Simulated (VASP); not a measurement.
Here is a VASP 6.6.1 calculation.

INCAR

```
SYSTEM = YMg6Cr
PREC     = Accurate       ! precision mode
ENCUT    = 520            ! plane-wave cutoff, eV
EDIFF    = 1E-6           ! SCF threshold, eV
ISMEAR   = -1             ! smearing method
SIGMA    = 0.05           ! smearing width, eV
LREAL    = .FALSE.        ! projectors in reciprocal space
LASPH    = .TRUE.         ! aspherical terms in the spheres
NELM     = 150            ! most SCF steps
ALGO     = Fast           ! electronic algorithm
ISIF     = 2              ! what is computed and relaxed
LWAVE    = .FALSE.        ! write WAVECAR
LCHARG   = .FALSE.        ! write CHGCAR
ISPIN    = 2              ! spin polarisation
MAGMOM   = 0 3 0 0 0 0 0 0 ! initial moments
LORBIT   = 11             ! projections on sites
LMAXMIX  = 4              ! l up to which the mixer works
GGA      = PE             ! functional
NBANDS   = 32             ! bands
```

Contents of KPOINTS:

```
regular mesh
0
G
  5 5 5
  0 0 0
```

The input POSCAR:

```
YMg6Cr
1.0
    5.1824034259      0.0000000000      0.0000000000
    0.0000000000      3.3158818402      5.7554324596
    0.0000000000     -3.3158818402      5.7554324596
Y Cr Mg
1 1 6
Direct
    0.0000000000      0.8259090000      0.8259090000
    0.5000000000      0.6653350000      0.6653350000
    0.5000000000      0.1668110000      0.1668110000
    0.5000000000      0.6664040000      0.1767440000
    0.5000000000      0.1767440000      0.6664040000
    0.0000000000      0.3376130000      0.3376130000
    0.0000000000      0.8205750000      0.3406090000
    0.0000000000      0.3406090000      0.8205750000
```

Potentials or basis: VASP PAW PBE potentials, release 64 (Y_sv, Cr_pv, Mg).

Launch:

```bash
$ cat potpaw_PBE.64/Y_sv/POTCAR potpaw_PBE.64/Cr_pv/POTCAR potpaw_PBE.64/Mg/POTCAR > POTCAR
$ mpirun -np 1 vasp_std > vasp.out
```

Q: Predict the largest force.

A: 0.029 eV/Å.

Q: Estimate the net moment.

A: 4.26 μB per cell.

Q: Estimate the site moments.

A: Y +0.02; Cr +3.79; Mg -0.01, +0.01 (each value once) μB.

Forces in eV/Å, atoms in the order of the input:
```
Y    0.000  0.000 -0.024
Cr   0.000  0.000  0.013
Mg   0.000  0.000  0.029
Mg   0.000  0.004  0.012
Mg   0.000 -0.004  0.012
Mg   0.000  0.000  0.004
Mg   0.000 -0.011 -0.023
Mg   0.000  0.011 -0.023
```

Cost: the PBE single point behind this (8 atoms in its input) needed 11 min of wall time on one MPI rank of Intel Xeon Platinum 8259CL (Skylake/Cascade Lake). The host was shared, so the time is rough.
